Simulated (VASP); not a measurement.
# MoS2 in VASP: notebook

Runs on MoS2. Level: PBE+D3(BJ). Tasks: single point.

Program: VASP 6.6.1. These are calculated values, not measurements. Logs are shortened: lines on timing, memory, paths and dates and some standing lists are left out, and cuts for length are marked.

## (1) The cell of the first run

The cell holds a slab with vacuum, 3 atoms: a = 3.154 Å, b = 3.154 Å, c = 18.635 Å, α = 90.00°, β = 90.00°, γ = 120.00°.

## (2) Single point, PBE+D3(BJ)

INCAR

```
SYSTEM = MoS2
PREC     = Accurate       ! precision mode
ENCUT    = 400            ! plane-wave cutoff, eV
EDIFF    = 1E-6           ! SCF threshold, eV
ISMEAR   = 0              ! smearing method
SIGMA    = 0.05           ! smearing width, eV
LREAL    = .False.        ! projectors in reciprocal space
LASPH    = .True.         ! aspherical terms in the spheres
NELM     = 120            ! most SCF steps
ALGO     = Normal         ! electronic algorithm
ISIF     = 2              ! what is computed and relaxed
LWAVE    = .False.        ! write WAVECAR
LCHARG   = .False.        ! write CHGCAR
LDIPOL   = .True.       
IDIPOL   = 3            
DIPOL    = 0.5 0.5 0.299
GGA      = PE             ! functional
IVDW     = 12             ! dispersion correction
NBANDS   = 20             ! bands
GGA_COMPAT= .False.      
NELMDL   = -8
```

KPOINTS

```
regular mesh
0
Gamma
  9 9 1
  0 0 0
```

POSCAR

```
MoS2
1.0
    3.1540358824      0.0000000000      0.0000000000
   -1.5770179412      2.7314751986      0.0000000000
    0.0000000000      0.0000000000     18.6349135616
Mo S
1 2
Direct
    0.0000000000      0.0000000000      0.2987648299
    0.3333333333      0.6666666667      0.3828788118
    0.3333333333      0.6666666667      0.2146508481
```

Potentials or basis: VASP PAW PBE potentials, release 64 (Mo_sv, S).

Command:

```sh
$ cat potpaw_PBE.64/Mo_sv/POTCAR potpaw_PBE.64/S/POTCAR > POTCAR
$ mpirun -np 1 vasp_std > vasp.out
```

OUTCAR:

```text
SYSTEM = MoS2
   PREC = Accurate
   ENCUT = 400
   EDIFF = 1E-6
   ISMEAR = 0
   LREAL = .False.
   LASPH = .True.
   NELM = 120
   ISIF = 2
   GGA = PE
   IVDW = 12
   NELMDL = -8
 IVDW          = 12

 ion  position               nearest neighbor table
   1  0.000  0.000  0.299-   3 2.40   3 2.40   3 2.40   2 2.40   2 2.40   2 2.40
   2  0.333  0.667  0.383-   1 2.40   1 2.40   1 2.40
   3  0.333  0.667  0.215-   1 2.40   1 2.40   1 2.40

  LATTYP: Found a hexagonal cell.
 ALAT       =     3.1540358824
 C/A-ratio  =     5.9082757002

  Lattice vectors:

 A1 = (   3.1540358824,   0.0000000000,   0.0000000000)
 A2 = (  -1.5770179412,   2.7314751986,   0.0000000000)
 A3 = (   0.0000000000,   0.0000000000,  18.6349135616)

Analysis of symmetry for initial positions (statically):
=====================================================================
 Subroutine PRICEL returns:
 Original cell was already a primitive cell.

 Routine SETGRP: Setting up the symmetry group for a
 hexagonal supercell.

 Subroutine GETGRP returns: Found 12 space group operations
 (whereof  6 operations were pure point group operations)
 out of a pool of 24 trial point group operations.

The static configuration has the point symmetry C_3v.
 The point group associated with its full space group is D_3h.

Analysis of symmetry for dynamics (positions and initial velocities):
=====================================================================
 Subroutine PRICEL returns:
 Original cell was already a primitive cell.

 Routine SETGRP: Setting up the symmetry group for a
 hexagonal supercell.

 Subroutine GETGRP returns: Found 12 space group operations
 (whereof  6 operations were pure point group operations)
 out of a pool of 24 trial point group operations.

The dynamic configuration has the point symmetry C_3v.
 The point group associated with its full space group is D_3h.

 Subroutine INISYM returns: Found 12 space group operations
 (whereof  6 operations are pure point group operations),
 and found     1 'primitive' translations

----------------------------------------------------------------------------------------

                                     Primitive cell

  volume of cell :     160.5430

  direct lattice vectors                    reciprocal lattice vectors
     3.154035882  0.000000000  0.000000000     0.317054097  0.183051269  0.000000000
    -1.577017941  2.731475199  0.000000000     0.000000000  0.366102537  0.000000000
     0.000000000  0.000000000 18.634913562     0.000000000  0.000000000  0.053662712

[... 79 lines left out ...]
   ISYM   =      2    0-nonsym 1-usesym 2-fastsym
   POTIM  = 0.5000    time-step for ionic-motion
   TEBEG  =    0.0;   TEEND  =   0.0 temperature during run
   PSTRESS=    0.0 pullay stress
   NELECT =      26.0000    total number of electrons
   NUPDOWN=      -1.0000    fix difference up-down
   EMIN   =  10.00;   EMAX   =-10.00  energy-range for DOS
   EFERMI =   0.00;   METHOD = LEGACY
   ISMEAR =     0;   SIGMA  =   0.05  broadening in eV -4-tet -1-fermi 0-gaus
   EFERMI_NEDOS =   21; number of points for ismear=-14 and -15
   IALGO  =     38    algorithm
   IMIX   =      4    mixing-type and parameters
     AMIX     =   0.40;   BMIX     =  1.00
     AMIX_MAG =   1.60;   BMIX_MAG =  1.00
  volume/ion in A,a.u.               =      53.51       361.13
  Fermi-wavevector in a.u.,A,eV,Ry     =   0.892351  1.686298 10.834178  0.796290
  Thomas-Fermi vector in A             =   2.014288
   LORBIT       =      0    0 simple, 1 ext, 2 COOP (PROOUT), +10 PAW based schemes
   GGA     = PE    functional components
   LHFCALC =     F    Hartree Fock is set to
   AEXX    =    0.0000 exact exchange contribution
   IVDW    =    12    specifies the selected vdW correction
   LEPSILON=     F    determine dielectric tensor
   LRPA    =     F    only Hartree local field effects (RPA)
 non-spin polarized calculation
 Gauss-broadening in eV      SIGMA  =   0.05
  energy-cutoff  :      400.00
  volume of cell :      160.54
 maximum number of plane-waves:      2935
 NGX is ok and might be reduce to    24
   NGX = 11   NGY = 11   NGZ = 61

 dipolmoment           0.000000      0.000000      0.000006 electrons x Angstroem

 number of electron      26.0000000 magnetization

 dipolmoment           0.000000      0.000000     -0.000001 electrons x Angstroem

 Free energy of the ion-electron system (eV)
  ---------------------------------------------------
  ext. energy  EPLUGINS =         0.00000000
  ---------------------------------------------------
  free energy    TOTEN  =       -21.84056167 eV

  energy without entropy =      -21.84056167  energy(sigma->0) =      -21.84056167

 E-fermi :  -1.3353     XC(G=0):  -4.1377

 val. band max:       -1.6489025054   @ k =   0.3333   0.3333   0.0000
 cond. band min:       0.1320445136   @ k =   0.3333   0.3333   0.0000
 fundamental gap:      1.7809470189
 Fermi energy:        -1.3352693014

 k-point     1 :       0.0000    0.0000    0.0000
  band No.  band energies     occupation
      1     -62.4793      2.00000
      2     -36.6422      2.00000
      3     -36.4037      2.00000
      4     -36.4037      2.00000
      5     -15.8106      2.00000
      6     -14.5084      2.00000
[... 265 lines left out ...]
     19       5.9763      0.00000
     20       7.9970      0.00000

------------------------ aborting loop because EDIFF is reached ----------------------------------------

 vacuum level on the upper side and lower side of the slab       (xc-potential included)        -0.134        -0.136

 Edisp (eV)   -0.95895

 E8    (eV) :    -0.4145

  FORCE on cell =-STRESS in cart. coord.  units (eV):
  Direction    XX          YY          ZZ          XY          YZ          ZX
  --------------------------------------------------------------------------------------
  -------------------------------------------------------------------------------------
  Total      -0.13212    -0.13212    -0.16029     0.00000     0.00000     0.00000
  in kB      -1.31856    -1.31856    -1.59962     0.00000     0.00000     0.00000
  external pressure =       -1.41 kB  Pullay stress =        0.00 kB

 VOLUME and BASIS-vectors are now :
 -----------------------------------------------------------------------------
  energy-cutoff  :      400.00
  volume of cell :      160.54
      direct lattice vectors                 reciprocal lattice vectors
     3.154035882  0.000000000  0.000000000     0.317054097  0.183051269  0.000000000
    -1.577017941  2.731475199  0.000000000     0.000000000  0.366102537  0.000000000
     0.000000000  0.000000000 18.634913562     0.000000000  0.000000000  0.053662712

 POSITION                                       TOTAL-FORCE (eV/Angst)
 -----------------------------------------------------------------------------------
      0.00000      0.00000      5.56746         0.000000      0.000000     -0.000000
     -0.00000      1.82098      7.13491         0.000000     -0.000000     -0.009195
     -0.00000      1.82098      4.00000         0.000000     -0.000000      0.009195
 -----------------------------------------------------------------------------------
    total drift:                                0.000000     -0.000000     -0.000046

  FREE ENERGIE OF THE ION-ELECTRON SYSTEM (eV)
  ---------------------------------------------------
  free  energy   TOTEN  =       -22.7995075478 eV

  energy  without entropy=      -22.7995075478  energy(sigma->0) =      -22.79950755

 vacuum level on the upper side and lower side of the slab         4.152         4.150
```

Run time: 42 s. Hardware: 1 thread of Intel Xeon 8481C, shared host; peak memory 0.24 GiB.

Results:

```yaml
Free_energy: -22.7995 eV
Largest_force: 0.009 eV/Å
Band_gap_on_the_k_mesh: 1.78 eV
Dispersion_energy_per_atom: -0.320 eV
```

Forces in eV/Å, atoms in the order of the input:
```
Mo   0.000  0.000  0.000
S    0.000  0.000 -0.009
S    0.000  0.000  0.009
```

Levels at points of the mesh, in eV from the valence-band top:
```
           k point  band 10  band 11  band 12  band 13  band 14  band 15  band 16  band 17
(0.00, 0.00, 0.00)    -1.86    -1.45    -1.45    -0.09     2.84     2.84     3.07     3.07
```

## (3) Single point, PBE+D3(BJ)

This run uses another cell than the first one.

INCAR

```
SYSTEM = MoS2
PREC = Accurate ; ENCUT = 400
EDIFF = 1E-6 ; ISMEAR = 0
SIGMA = 0.1 ; LREAL = .FALSE.
LASPH = .TRUE. ; NELM = 120
ALGO = Normal ; ISIF = 2
LWAVE = .FALSE. ; LCHARG = .FALSE.
LDIPOL = .TRUE. ; IDIPOL = 3
DIPOL = 0.5 0.5 0.500 ; GGA = PE
IVDW = 12 ; NBANDS = 20
GGA_COMPAT = .FALSE. ; NELMDL = -8
```

KPOINTS

```
regular mesh
0
G
  9 9 1
  0 0 0
```

POSCAR

```
MoS2
1.0
    3.1540344390      0.0000000000      0.0000000000
   -1.5770172195      2.7314739486      0.0000000000
    0.0000000000      0.0000000000     32.0000000000
Mo S
1 2
Direct
    0.0000000000      0.0000000000      0.5000000000
    0.3333333333      0.6666666667      0.5489830271
    0.3333333333      0.6666666667      0.4510169729
```

Potentials or basis: VASP PAW PBE potentials, release 64 (Mo_sv, S).

Command:

```sh
$ cat potpaw_PBE.64/Mo_sv/POTCAR potpaw_PBE.64/S/POTCAR > POTCAR
$ mpirun -np 1 vasp_std > vasp.out
```

Run time: 65 s. Hardware: 1 thread of Intel Xeon 8481C, shared host; peak memory 0.34 GiB.

Results (log left out):

```yaml
Free_energy: -22.7977 eV
Largest_force: 0.009 eV/Å
Band_gap_on_the_k_mesh: 1.78 eV
Dispersion_energy_per_atom: -0.319 eV
```

Forces on the atoms (eV/Å):
```
Mo   0.000  0.000  0.000
S    0.000  0.000 -0.009
S    0.000  0.000  0.009
```

Levels at points of the mesh, in eV from the valence-band top:
```
           k point  band 9  band 10  band 11  band 12  band 13  band 14  band 15  band 16  band 17  band 18
(0.00, 0.00, 0.00)   -2.57    -1.86    -1.45    -1.45    -0.09     2.84     2.84     3.07     3.07     5.40
```

## (4) Single point, PBE+D3(BJ)

This run uses another cell than the first one.

INCAR

```
  PREC = Accurate
  ENCUT = 400
  EDIFF = 1E-6
  ISMEAR = 0
  SIGMA = 0.05
  LREAL = False
  LASPH = True
  NELM = 120
  ALGO = Normal
  ISIF = 2
  LWAVE = False
  LCHARG = False
  LDIPOL = True
  IDIPOL = 3
  DIPOL = 0.5 0.5 0.277
  GGA = PE
  IVDW = 12
  NBANDS = 20
  GGA_COMPAT = False
  NELMDL = -8
```

KPOINTS

```
Automatic mesh
0
Gamma
  9 9 1
```

POSCAR

```
MoS2
1.0
    3.1540344390      0.0000000000      0.0000000000
   -1.5770172195      2.7314739486      0.0000000000
    0.0000000000      0.0000000000     20.1349137344
Mo S
1 2
Direct
    0.0000000000      0.0000000000      0.2765076096
    0.3333333333      0.6666666667      0.3543553168
    0.3333333333      0.6666666667      0.1986599025
```

Command:

```sh
$ cat potpaw_PBE.64/Mo_sv/POTCAR potpaw_PBE.64/S/POTCAR > POTCAR
$ mpirun -np 1 vasp_std > vasp.out
```

It took 51 s on 1 thread of Intel Xeon 8481C, shared host; peak memory 0.26 GiB.

The run converged. Its results:

```
Free energy                : -22.7989 eV
Largest force              : 0.009 eV/Å
Band gap on the k mesh     : 1.78 eV
Dispersion energy per atom : -0.319 eV
```

Forces in eV/Å, atoms in the order of the input:
```
Mo   0.000  0.000  0.000
S    0.000  0.000 -0.009
S    0.000  0.000  0.009
```

Levels at points of the mesh, in eV from the valence-band top:
```tsv
k point	band 9	band 10	band 11	band 12	band 13	band 14	band 15	band 16	band 17	band 18
(0.00, 0.00, 0.00)	-2.57	-1.86	-1.45	-1.45	-0.09	2.84	2.84	3.07	3.07	5.38
```

(Part 1 of 2 ends here.)
